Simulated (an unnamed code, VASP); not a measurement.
Te in VASP and in the unnamed code

```
Te
1.0
     4.05783    0.00000    0.00000
    -2.02891    3.51418    0.00000
     0.00000    0.00000   10.41790
Te
4
Cartesian
  0.0000 2.3428 1.6773
  2.0289 1.1714 6.8862
  0.0000 2.3428 3.5317
  2.0289 1.1714 8.7406
```

Alike in both runs: task relaxation of cell and atoms; functional PBE; k mesh 6 × 6 × 2; occupations gaussian, width 0.1 eV; no spin polarisation.

|  | VASP | unnamed code |
| --- | --- | --- |
| version | VASP 6.6.1 | unnamed code |
| potentials or method | VASP PAW PBE potentials, release 64 (Te), cutoff 600 eV | scalar-relativistic, plane waves, PAW |
| valence electrons in the cell | 24 | 64 |

```csv
,VASP,unnamed code,unnamed code less VASP
"gap on the k mesh at the Fermi level, each at its own relaxed structure (eV)",none,none,-
relaxed volume (Å³/atom),72.52,31.38,-41.136
relaxed cell length with the largest relative difference (Å),23.225,11.724,-11.5009
```

A gap of «none» marks a metal or a gap that the smearing closes. One of these differences is far larger than is usual between the two programs; its cause wasn't traced. VASP's potentials hold 24 valence electrons a cell and the unnamed code's 64, so a difference there can come from the potentials and not from the codes.

Neither program's run includes spin-orbit coupling. Noted on VASP's run: the volume moved by over 15 %.
